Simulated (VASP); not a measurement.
Crystal: TiHg.

```
Ti Hg
1.0
     3.01405    0.00000    0.00000
     0.00000    3.01405    0.00000
     0.00000    0.00000    4.12122
Ti Hg
1 1
Direct
  0.50000 0.50000 0.50000
  0.00000 0.00000 0.00000
```

| Item | Value |
| --- | --- |
| Program | VASP 6.6.1 |
| Task | relaxation of cell and atoms |
| Functional | LDA |
| Potentials or basis | VASP PAW LDA potentials, release 64 (Ti_sv, Hg) |
| Cutoff | 600 eV |
| k mesh | 14 × 14 × 10 |
| Occupations | gaussian, width 0.1 eV |
| Spin | no spin polarisation |

At the start: pressure -8.2 GPa; volume 18.72 Å³/atom.

Problem. Where does the relaxation end?

Solution. Over 14 steps the energy falls by 35.8 meV/atom and the volume is 17.41 Å³/atom (-7.0 %); space group P4/mmm (No. 123, to 0.1 Å) before and after.

The path:
| step | energy change (eV) | largest force (eV/Å) | pressure (GPa) | volume (Å³) |
| --- | --- | --- | --- | --- |
| 1 | 0.0000 | 0.0000 | -8.21 | 37.44 |
| 2 | 0.0061 | 0.0000 | 11.30 | 32.48 |
| 3 | -0.0716 | 0.0000 | -0.04 | 34.87 |
| 4 | -0.0716 | 0.0000 | 0.07 | 34.82 |
| 5 | -0.0717 | 0.0000 | 0.02 | 34.85 |
| 6 | -0.0715 | 0.0000 | -0.45 | 34.95 |
| 7 | -0.0717 | 0.0000 | -0.22 | 34.89 |
| 8 | -0.0717 | 0.0000 | -0.18 | 34.88 |
| 9 | -0.0717 | 0.0000 | -0.14 | 34.87 |
| 10 | -0.0717 | 0.0000 | -0.10 | 34.84 |
| 11 | -0.0715 | 0.0000 | 0.32 | 34.74 |
| 12 | -0.0717 | 0.0000 | 0.10 | 34.81 |
| 13 | -0.0717 | 0.0000 | 0.06 | 34.82 |
| 14 | -0.0717 | 0.0000 | 0.04 | 34.83 |

Final structure:
```cif
data_structure
_symmetry_space_group_name_H-M 'P 1'
_symmetry_Int_Tables_number 1
_cell_length_a 2.9388
_cell_length_b 2.9388
_cell_length_c 4.0325
_cell_angle_alpha 90.000
_cell_angle_beta 90.000
_cell_angle_gamma 90.000
_cell_volume 34.83
loop_
_atom_site_label
_atom_site_type_symbol
_atom_site_fract_x
_atom_site_fract_y
_atom_site_fract_z
_atom_site_occupancy
Ti1 Ti 0.50000 0.50000 0.50000 1
Hg1 Hg 0.00000 0.00000 0.00000 1
```

Run time: the LDA cell relaxation behind this (2 atoms in its input) needed 5.3 min of wall time on one MPI rank of Intel Xeon 6975P-C (Granite Rapids). Launch command: `mpirun -np 1 vasp_std > vasp.out`. The host was shared, so the time is rough.
